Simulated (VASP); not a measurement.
Ti14W (a cell with a defect): single point with PBE

The system is Ti14W (a cell with a defect).

```
Ti W
1.0
     5.87871    0.00000    0.00000
    -2.93936    5.09112    0.00000
     0.00000    0.00000    9.29704
Ti W
14 1
Direct
  0.16947 0.33755 0.12398
  0.32641 0.17007 0.87498
  0.17220 0.83278 0.12654
  0.34317 0.63804 0.39026
  0.14897 0.82119 0.62215
  0.33606 0.67233 0.87184
  0.65593 0.33222 0.12487
  0.84222 0.16002 0.37826
  0.64194 0.36147 0.61797
  0.83312 0.18449 0.87284
  0.66556 0.84620 0.12580
  0.83711 0.65928 0.37237
  0.69259 0.86205 0.62692
  0.82914 0.67537 0.87713
  0.33580 0.11757 0.37359
```

* Program: VASP 6.6.1
* Task: single point
* Functional: PBE
* Potentials or basis: VASP PAW PBE potentials, release 64 (Ti_sv, W_sv)
* Cutoff: 400 eV
* k mesh: 4 × 4 × 2
* Occupations: methfessel-paxton, width 0.1 eV
* Spin: no spin polarisation

- Pressure: -4.7 GPa
- Largest force: 0.020 eV/Å
- Band gap on the k mesh: zero (bands 91 and 92 overlap by 0.59 eV)

Forces in eV/Å, atoms in the order of the input:
```
Ti   0.002 -0.005 -0.007
Ti   0.003 -0.002  0.000
Ti  -0.005 -0.010 -0.012
Ti   0.009  0.001 -0.002
Ti   0.001 -0.005  0.011
Ti  -0.001  0.002 -0.002
Ti   0.006  0.006 -0.008
Ti  -0.001 -0.001 -0.009
Ti  -0.001  0.002  0.009
Ti  -0.001 -0.005  0.002
Ti   0.001 -0.002 -0.005
Ti  -0.006 -0.001 -0.003
Ti  -0.001 -0.002  0.008
Ti   0.001  0.007  0.006
W   -0.008  0.015  0.010
```

Stress tensor (GPa, compression positive):
```
-5.20  0.32 -0.54
 0.32 -3.79  0.43
-0.54  0.43 -4.99
```

Levels at points of the mesh, in eV from the Fermi level:
```tsv
k point	band 88	band 89	band 90	band 91	band 92	band 93	band 94	band 95	band 96	band 97
(0.00, 0.00, 0.00)	-0.21	0.06	0.19	0.38	0.51	0.56	0.62	0.65	0.76	0.80
(0.50, 0.00, 0.00)	-0.39	-0.35	-0.27	-0.18	-0.09	0.00	0.09	0.15	0.24	0.28
(0.00, 0.50, 0.00)	-0.40	-0.35	-0.29	-0.18	-0.10	-0.05	0.12	0.22	0.26	0.29
(0.50, 0.50, 0.00)	-0.43	-0.27	-0.23	-0.15	-0.04	0.03	0.12	0.17	0.22	0.32
(0.00, 0.00, 0.50)	-0.44	0.15	0.40	0.46	0.52	0.60	0.67	0.72	0.76	0.79
(0.50, 0.00, 0.50)	-0.51	-0.34	-0.27	-0.20	-0.09	0.10	0.27	0.29	0.33	0.38
(0.00, 0.50, 0.50)	-0.40	-0.34	-0.23	-0.16	-0.08	0.09	0.26	0.30	0.33	0.35
(0.50, 0.50, 0.50)	-0.38	-0.24	-0.20	-0.12	-0.07	0.02	0.20	0.29	0.34	0.36
```

It took 18 min on 1 thread of Intel(R) Xeon(R) Platinum 8488C (Sapphire Rapids), with other jobs on the host, peak memory 0.46 GiB.

Caveat: spin-orbit coupling is left out, which moves the levels of the heavy elements.
